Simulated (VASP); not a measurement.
# LuH2 (Fm-3m) in VASP: further runs

The runs below take LuH2 through single point, relaxation of cell and atoms, with PBEsol.

All numbers are computed with VASP 6.6.1; they aren't measurements. Logs are shortened: lines on timing, memory, paths and dates and some standing lists are left out, and cuts for length are marked.

### 1 The cell of the first run

The structure is cubic, space group Fm-3m (No. 225). Conventional cell: a = 4.993 Å, b = 4.993 Å, c = 4.993 Å, α = 90.00°, β = 90.00°, γ = 90.00°. Within 2.9 Å of Lu (site symmetry m-3m) lie 8 H at 2.16 Å. Within 2.9 Å of H (site symmetry -43m) lie 4 Lu at 2.16 Å and 6 H at 2.50 Å.

### 2 Single point, PBEsol

INCAR

```
PREC = Accurate
ENCUT = 600
EDIFF = 1E-6
ISMEAR = -1
SIGMA = 0.1
LREAL = F
LASPH = T
NELM = 120
ALGO = Normal
ISIF = 2
LWAVE = F
LCHARG = F
GGA = PS
NBANDS = 20
GGA_COMPAT = F
```

KPOINTS

```
regular mesh
0
Gamma
  11 11 11
```

POSCAR

```
LuH2
1.0
    0.0000000000      2.4966695034      2.4966695034
    2.4966695034      0.0000000000      2.4966695034
    2.4966695034      2.4966695034      0.0000000000
Lu H
1 2
Direct
    0.0000000000      0.0000000000      0.0000000000
    0.2500000000      0.2500000000      0.2500000000
    0.7500000000      0.7500000000      0.7500000000
```

Potentials or basis: VASP PAW PBE potentials, release 64 (Lu, H).

On the command line:

```
cat potpaw_PBE.64/Lu/POTCAR potpaw_PBE.64/H/POTCAR > POTCAR
mpirun -np 1 vasp_std > vasp.out
```

OUTCAR:

```text
PREC = Accurate
   ENCUT = 600
   EDIFF = 1E-6
   ISMEAR = -1
   LREAL = F
   LASPH = T
   NELM = 120
   ISIF = 2
   GGA = PS

 ion  position               nearest neighbor table
   1  0.000  0.000  0.000-   3 2.16   3 2.16   3 2.16   2 2.16   3 2.16   2 2.16   2 2.16   2 2.16

   2  0.250  0.250  0.250-   1 2.16   1 2.16   1 2.16   1 2.16
   3  0.750  0.750  0.750-   1 2.16   1 2.16   1 2.16   1 2.16

  LATTYP: Found a face centered cubic cell.
 ALAT       =     4.9933390068

  Lattice vectors:

 A1 = (   0.0000000000,   2.4966695034,   2.4966695034)
 A2 = (   2.4966695034,   0.0000000000,   2.4966695034)
 A3 = (   2.4966695034,   2.4966695034,   0.0000000000)

Analysis of symmetry for initial positions (statically):
=====================================================================
 Subroutine PRICEL returns:
 Original cell was already a primitive cell.

 Routine SETGRP: Setting up the symmetry group for a
 face centered cubic supercell.

 Subroutine GETGRP returns: Found 48 space group operations
 (whereof 48 operations were pure point group operations)
 out of a pool of 48 trial point group operations.

The static configuration has the point symmetry O_h .

Analysis of symmetry for dynamics (positions and initial velocities):
=====================================================================
 Subroutine PRICEL returns:
 Original cell was already a primitive cell.

 Routine SETGRP: Setting up the symmetry group for a
 face centered cubic supercell.

 Subroutine GETGRP returns: Found 48 space group operations
 (whereof 48 operations were pure point group operations)
 out of a pool of 48 trial point group operations.

The dynamic configuration has the point symmetry O_h .

 Subroutine INISYM returns: Found 48 space group operations
 (whereof 48 operations are pure point group operations),
 and found     1 'primitive' translations

----------------------------------------------------------------------------------------

                                     Primitive cell

  volume of cell :      31.1253

  direct lattice vectors                    reciprocal lattice vectors
     0.000000000  2.496669503  2.496669503    -0.200266795  0.200266795  0.200266795
     2.496669503  0.000000000  2.496669503     0.200266795 -0.200266795  0.200266795
     2.496669503  2.496669503  0.000000000     0.200266795  0.200266795 -0.200266795

  length of vectors
     3.530823872  3.530823872  3.530823872     0.346872264  0.346872264  0.346872264
[... 81 lines left out ...]
   ENCUT  =  600.0 eV  44.10 Ry    6.64 a.u.   7.05  7.05  7.05*2*pi/ulx,y,z
   NELM   =    120;   NELMIN=  2; NELMDL= -5     # of ELM steps
   EDIFF  = 0.1E-05   stopping-criterion for ELM
   LREAL  =      F    real-space projection
   EDIFFG = 0.1E-04   stopping-criterion for IOM
   NSW    =      0    number of steps for IOM
   IBRION =     -1    ionic relax: 0-MD 1-quasi-New 2-CG
   NFREE  =      0    steps in history (QN), initial steepest desc. (CG)
   ISIF   =      2    stress and relaxation
   ISYM   =      2    0-nonsym 1-usesym 2-fastsym
   POTIM  = 0.5000    time-step for ionic-motion
   TEBEG  =    0.0;   TEEND  =   0.0 temperature during run
   PSTRESS=    0.0 pullay stress
   NELECT =      27.0000    total number of electrons
   NUPDOWN=      -1.0000    fix difference up-down
   EMIN   =  10.00;   EMAX   =-10.00  energy-range for DOS
   EFERMI =   0.00;   METHOD = LEGACY
   ISMEAR =    -1;   SIGMA  =   0.10  broadening in eV -4-tet -1-fermi 0-gaus
   EFERMI_NEDOS =   21; number of points for ismear=-14 and -15
   IALGO  =     38    algorithm
   IMIX   =      4    mixing-type and parameters
     AMIX     =   0.40;   BMIX     =  1.00
     AMIX_MAG =   1.60;   BMIX_MAG =  1.00
  volume/ion in A,a.u.               =      10.38        70.01
  Fermi-wavevector in a.u.,A,eV,Ry     =   1.561319  2.950465 33.167162  2.437718
  Thomas-Fermi vector in A             =   2.664402
   LORBIT       =      0    0 simple, 1 ext, 2 COOP (PROOUT), +10 PAW based schemes
   GGA     = PS    functional components
   LHFCALC =     F    Hartree Fock is set to
   AEXX    =    0.0000 exact exchange contribution
   IVDW    =     0    specifies the selected vdW correction
   LEPSILON=     F    determine dielectric tensor
   LRPA    =     F    only Hartree local field effects (RPA)
 non-spin polarized calculation
  energy-cutoff  :      600.00
  volume of cell :       31.13
 maximum number of plane-waves:      1049
   NGX = 15   NGY = 15   NGZ = 15

 number of electron      26.9999999 magnetization

 Free energy of the ion-electron system (eV)
  ---------------------------------------------------
  ext. energy  EPLUGINS =         0.00000000
  ---------------------------------------------------
  free energy    TOTEN  =       -13.70802215 eV

  energy without entropy =      -13.68767157  energy(sigma->0) =      -13.69784686

 E-fermi :   2.6079     XC(G=0): -11.3070

 val. band max:        2.5859669057   @ k =   0.4545   0.2727   0.0909
 cond. band min:       2.6631268039   @ k =  -0.4545   0.1818   0.0000
 fundamental gap:      0.0771598982
 Fermi energy:         2.6078778811

 k-point     1 :       0.0000    0.0000    0.0000
  band No.  band energies     occupation
      1     -53.4547      2.00000
      2     -23.9599      2.00000
      3     -23.9599      2.00000
      4     -23.9599      2.00000
      5      -6.7620      2.00000
      6      -2.5549      2.00000
[... 541 lines left out ...]
     19      10.9040      0.00000
     20      12.3480      0.00000

 [... further k-points ...]

------------------------ aborting loop because EDIFF is reached ----------------------------------------

  FORCE on cell =-STRESS in cart. coord.  units (eV):
  Direction    XX          YY          ZZ          XY          YZ          ZX
  --------------------------------------------------------------------------------------
  -------------------------------------------------------------------------------------
  Total       -0.2975367     -0.2975367     -0.2975367     -0.0000000      0.0000000     -0.0000000
  in kB      -15.3157407    -15.3157407    -15.3157407     -0.0000000      0.0000000     -0.0000000
  external PRESSURE =     -15.3157407 kB  Pullay stress =       0.0000000 kB

 VOLUME and BASIS-vectors are now :
 -----------------------------------------------------------------------------
  energy-cutoff  :      600.00
  volume of cell :       31.13
      direct lattice vectors                 reciprocal lattice vectors
     0.000000000  2.496669503  2.496669503    -0.200266795  0.200266795  0.200266795
     2.496669503  0.000000000  2.496669503     0.200266795 -0.200266795  0.200266795
     2.496669503  2.496669503  0.000000000     0.200266795  0.200266795 -0.200266795

 POSITION                                       TOTAL-FORCE (eV/Angst)
 -----------------------------------------------------------------------------------
      0.00000      0.00000      0.00000         0.000000      0.000000     -0.000000
      1.24833      1.24833      1.24833         0.000000      0.000000      0.000000
      3.74500      3.74500      3.74500        -0.000000     -0.000000     -0.000000
 -----------------------------------------------------------------------------------
    total drift:                               -0.000000     -0.000000      0.000000

  FREE ENERGIE OF THE ION-ELECTRON SYSTEM (eV)
  ---------------------------------------------------
  free  energy   TOTEN  =       -13.7080221488 eV

  energy  without entropy=      -13.6876715709  energy(sigma->0) =      -13.69784686
```

stdout:

```text
POSCAR found type information on POSCAR LuH
 POSCAR found :  2 types and       3 ions
 scaLAPACK will be used
 -----------------------------------------------------------------------------
|                                                                             |
|                                                                             |
|     You enforced a specific xc type in the INCAR file but a different       |
|     I HOPE YOU KNOW WHAT YOU ARE DOING!                                     |
|                                                                             |
 -----------------------------------------------------------------------------

 LDA part: xc-table for (Slater+PW92), standard interpolation
 POSCAR, INCAR and KPOINTS ok, starting setup
 FFT: planning ... GRIDC
 FFT: planning ... GRID_SOFT
 FFT: planning ... GRID
 WAVECAR not read
 entering main loop
```

Run time: 79 s. Hardware: 1 thread of Intel Xeon 8259CL, shared host; peak memory 0.2 GiB.

What came out:

| Property | Result |
| --- | --- |
| Free energy | -13.7080 eV |
| Pressure | -1.5 GPa |
| Band gap on the k mesh | zero (an odd number of electrons rules out a gap without spin polarisation) |

Levels at points of the mesh, in eV from the Fermi level:
```
           k point  band 11  band 12  band 13  band 14  band 15  band 16
(0.00, 0.00, 0.00)    -4.76    -4.76    -0.37     1.40     1.40     1.40
```

Caveat: the PAW data sets were made with another functional, which shifts forces and pressure a little; spin-orbit coupling is left out, which moves the levels of the heavy elements; an odd number of electrons without spin polarisation forces a metal; a magnetic or distorted state may lie lower.

### 3 Relaxation of cell and atoms, PBEsol, target pressure -2 GPa, at which the enthalpy is minimised

This run uses another cell than the first one, of 10.62 Å³/atom.

INCAR

```
PREC = Accurate
ENCUT = 600
EDIFF = 1E-7
ISMEAR = -1
SIGMA = 0.1
LREAL = F
LASPH = T
NELM = 120
ALGO = Normal
ISIF = 3
LWAVE = F
LCHARG = F
GGA = PS
IBRION = 2
NSW = 80
EDIFFG = -0.02
PSTRESS = -20.0
GGA_COMPAT = F
NELMIN = 4
```

KPOINTS

```
Automatic mesh
0
Gamma
  11 11 11
```

POSCAR

```
LuH2
1.0
    0.0000000000      2.5165000000      2.5165000000
    2.5165000000      0.0000000000      2.5165000000
    2.5165000000      2.5165000000      0.0000000000
Lu H
1 2
Direct
    0.0000000000      0.0000000000      0.0000000000
    0.2500000000      0.2500000000      0.2500000000
    0.7500000000      0.7500000000      0.7500000000
```

Potentials or basis: VASP PAW PBE potentials, release 64 (Lu, H).

On the command line:

```
cat potpaw_PBE.64/Lu/POTCAR potpaw_PBE.64/H/POTCAR > POTCAR
mpirun -np 1 vasp_std > vasp.out
```

It took 2.7 min on 1 thread of Intel Xeon 8259CL, shared host; peak memory 0.2 GiB.

It converged, with:

```
Free energy                                                : -13.7068 eV
Relaxed volume                                             : 10.42 Å³/atom
Relaxed cell                                               : a = 3.536 Å, b = 3.536 Å, c = 3.536 Å, α = 60.00°, β = 60.00°, γ = 60.00°
Space group after relaxing (to 0.1 Å)                      : Fm-3m (No. 225)
Energy change on relaxing (the run minimises the enthalpy) : -3.6 meV/atom
Ionic steps                                                : 3
Pressure after relaxing                                    : -1.9 GPa
Band gap on the k mesh                                     : zero (an odd number of electrons rules out a gap without spin polarisation)
```

The path:
```tsv
step	energy change (eV)	largest force (eV/Å)	pressure (GPa)	volume (Å³)
1	0.0000	0.0000	-3.63	31.87
2	-0.0092	0.0000	-2.31	31.38
3	-0.0108	0.0000	-1.95	31.25
```

Final structure:
```yaml
crystal:
  lattice:
    - [0.00000, 2.50011, 2.50011]
    - [2.50011, 0.00000, 2.50011]
    - [2.50011, 2.50011, 0.00000]
  atoms:
    - { symbol: Lu, position: [0.00000, 0.00000, 0.00000] }
    - { symbol: H, position: [0.25000, 0.25000, 0.25000] }
    - { symbol: H, position: [0.75000, 0.75000, 0.75000] }
```

Levels at points of the mesh, in eV from the Fermi level:
| k point | band 10 | band 11 | band 12 | band 13 | band 14 | band 15 | band 16 | band 17 |
| --- | --- | --- | --- | --- | --- | --- | --- | --- |
| (0.00, 0.00, 0.00) | -4.78 | -4.78 | -4.78 | -0.38 | 1.39 | 1.39 | 1.39 | 4.28 |

Caveat: the cell is relaxed towards a set pressure, so the run minimises the enthalpy, not the energy; the PAW data sets were made with another functional, which shifts forces and pressure a little; spin-orbit coupling is left out, which moves the levels of the heavy elements; an odd number of electrons without spin polarisation forces a metal; a magnetic or distorted state may lie lower.

### 4 Relaxation of cell and atoms, PBEsol

This run uses another cell than the first one, of 10.62 Å³/atom.

INCAR

```
  ALGO = Normal
  EDIFF = 1E-7
  EDIFFG = -0.02
  ENCUT = 600
  GGA = PS
  GGA_COMPAT = False
  IBRION = 2
  ISIF = 3
  ISMEAR = -1
  LASPH = True
  LCHARG = False
  LREAL = False
  LWAVE = False
  NELM = 120
  NELMIN = 4
  NSW = 80
  PREC = Accurate
  SIGMA = 0.1
```

KPOINTS

```
k-points
0
Gamma
  11 11 11
```

POSCAR is that of step 3.

Potentials or basis: VASP PAW PBE potentials, release 64 (Lu, H).

On the command line:

```
cat potpaw_PBE.64/Lu/POTCAR potpaw_PBE.64/H/POTCAR > POTCAR
mpirun -np 1 vasp_std > vasp.out
```

OUTCAR:

```text
EDIFF = 1E-7
   EDIFFG = -0.02
   ENCUT = 600
   GGA = PS
   IBRION = 2
   ISIF = 3
   ISMEAR = -1
   LASPH = True
   LREAL = False
   NELM = 120
   NELMIN = 4
   NSW = 80
   PREC = Accurate

 ion  position               nearest neighbor table
   1  0.000  0.000  0.000-   3 2.18   3 2.18   3 2.18   2 2.18   2 2.18   2 2.18   3 2.18   2 2.18

   2  0.250  0.250  0.250-   1 2.18   1 2.18   1 2.18   1 2.18
   3  0.750  0.750  0.750-   1 2.18   1 2.18   1 2.18   1 2.18

  LATTYP: Found a face centered cubic cell.
 ALAT       =     5.0330000000

  Lattice vectors:

 A1 = (   0.0000000000,   2.5165000000,   2.5165000000)
 A2 = (   2.5165000000,   0.0000000000,   2.5165000000)
 A3 = (   2.5165000000,   2.5165000000,   0.0000000000)

Analysis of symmetry for initial positions (statically):
=====================================================================
 Subroutine PRICEL returns:
 Original cell was already a primitive cell.

 Routine SETGRP: Setting up the symmetry group for a
 face centered cubic supercell.

 Subroutine GETGRP returns: Found 48 space group operations
 (whereof 48 operations were pure point group operations)
 out of a pool of 48 trial point group operations.

The static configuration has the point symmetry O_h .

Analysis of symmetry for dynamics (positions and initial velocities):
=====================================================================
 Subroutine PRICEL returns:
 Original cell was already a primitive cell.

 Routine SETGRP: Setting up the symmetry group for a
 face centered cubic supercell.

 Subroutine GETGRP returns: Found 48 space group operations
 (whereof 48 operations were pure point group operations)
 out of a pool of 48 trial point group operations.

The dynamic configuration has the point symmetry O_h .

 Subroutine INISYM returns: Found 48 space group operations
[... 125 lines left out ...]
   LHFCALC =     F    Hartree Fock is set to
   AEXX    =    0.0000 exact exchange contribution
   IVDW    =     0    specifies the selected vdW correction
   LEPSILON=     F    determine dielectric tensor
   LRPA    =     F    only Hartree local field effects (RPA)
 conjugate gradient relaxation of ions
 non-spin polarized calculation
  energy-cutoff  :      600.00
  volume of cell :       31.87
 maximum number of plane-waves:      1074
   NGX = 15   NGY = 15   NGZ = 15

--------------------------------------- Ionic step        1  -------------------------------------------

 number of electron      27.0000002 magnetization

 Free energy of the ion-electron system (eV)
  ---------------------------------------------------
  ext. energy  EPLUGINS =         0.00000000
  ---------------------------------------------------
  free energy    TOTEN  =       -13.69600503 eV

  energy without entropy =      -13.67539898  energy(sigma->0) =      -13.68570200

------------------------ aborting loop because EDIFF is reached ----------------------------------------

  FORCE on cell =-STRESS in cart. coord.  units (eV):
  Direction    XX          YY          ZZ          XY          YZ          ZX
  --------------------------------------------------------------------------------------
  -------------------------------------------------------------------------------------
  Total       -0.7223981     -0.7223981     -0.7223981      0.0000000      0.0000000     -0.0000000
  in kB      -36.3133551    -36.3133551    -36.3133551      0.0000000      0.0000000     -0.0000000
  external PRESSURE =     -36.3133551 kB  Pullay stress =       0.0000000 kB
[... 61 lines left out ...]
--------------------------------------- Ionic step        3  -------------------------------------------

 number of electron      26.9999997 magnetization

 Free energy of the ion-electron system (eV)
  ---------------------------------------------------
  ext. energy  EPLUGINS =         0.00000000
  ---------------------------------------------------
  free energy    TOTEN  =       -13.71067791 eV

  energy without entropy =      -13.69048633  energy(sigma->0) =      -13.70058212

 E-fermi :   2.6593     XC(G=0): -11.3843

 val. band max:        2.6365261947   @ k =   0.4545   0.2727   0.0909
 cond. band min:       2.7148730497   @ k =  -0.4545   0.1818   0.0000
 fundamental gap:      0.0783468550
 Fermi energy:         2.6592508999

 k-point     1 :       0.0000    0.0000    0.0000
  band No.  band energies     occupation
      1     -53.3488      2.00000
      2     -23.8485      2.00000
      3     -23.8485      2.00000
      4     -23.8485      2.00000
      5      -6.7663      2.00000
      6      -2.4730      2.00000
[... 457 lines left out ...]
      4     -23.8813      2.00000
      5      -4.9075      2.00000
      6      -2.5006      2.00000
[... 9 lines left out ...]
     16       5.6061      0.00000
     17       7.8667      0.00000

 [... further k-points ...]

------------------------ aborting loop because EDIFF is reached ----------------------------------------

  FORCE on cell =-STRESS in cart. coord.  units (eV):
  Direction    XX          YY          ZZ          XY          YZ          ZX
  --------------------------------------------------------------------------------------
  -------------------------------------------------------------------------------------
  Total       -0.0175275     -0.0175275     -0.0175275      0.0000000     -0.0000000      0.0000000
  in kB       -0.9163977     -0.9163977     -0.9163977      0.0000000     -0.0000000      0.0000000
  external PRESSURE =      -0.9163977 kB  Pullay stress =       0.0000000 kB
[... 18 lines left out ...]
  FREE ENERGIE OF THE ION-ELECTRON SYSTEM (eV)
  ---------------------------------------------------
  free  energy   TOTEN  =       -13.7106779060 eV

  energy  without entropy=      -13.6904863261  energy(sigma->0) =      -13.70058212

 reached required accuracy - stopping structural energy minimisation
```

It took 3.3 min on 1 thread of Intel Xeon 8259CL, shared host; peak memory 0.2 GiB.

What came out:

```
Free energy                           : -13.7107 eV
Relaxed volume                        : 10.21 Å³/atom
Relaxed cell                          : a = 3.513 Å, b = 3.513 Å, c = 3.513 Å, α = 60.00°, β = 60.00°, γ = 60.00°
Space group after relaxing (to 0.1 Å) : Fm-3m (No. 225)
Energy gained by relaxing             : 4.9 meV/atom
Ionic steps                           : 3
Pressure after relaxing               : -0.1 GPa
Band gap on the k mesh                : zero (an odd number of electrons rules out a gap without spin polarisation)
```

The path:
| step | energy change (eV) | largest force (eV/Å) | pressure (GPa) | volume (Å³) |
| --- | --- | --- | --- | --- |
| 1 | 0.0000 | 0.0000 | -3.63 | 31.87 |
| 2 | -0.0144 | 0.0000 | -0.44 | 30.77 |
| 3 | -0.0147 | 0.0000 | -0.09 | 30.64 |

Final structure:
```xyz
3
Lattice="0.0000 2.4837 2.4837 2.4837 0.0000 2.4837 2.4837 2.4837 0.0000" Properties=species:S:1:pos:R:3 pbc="T T T"
Lu    0.0000    0.0000    0.0000
H     1.2419    1.2419    1.2419
H     3.7256    3.7256    3.7256
```

Caveat: the PAW data sets were made with another functional, which shifts forces and pressure a little; spin-orbit coupling is left out, which moves the levels of the heavy elements; an odd number of electrons without spin polarisation forces a metal; a magnetic or distorted state may lie lower.

(Continued in part 2 of 2.)

The gap in the log of VASP goes by the Fermi energy; the results here count the filled bands.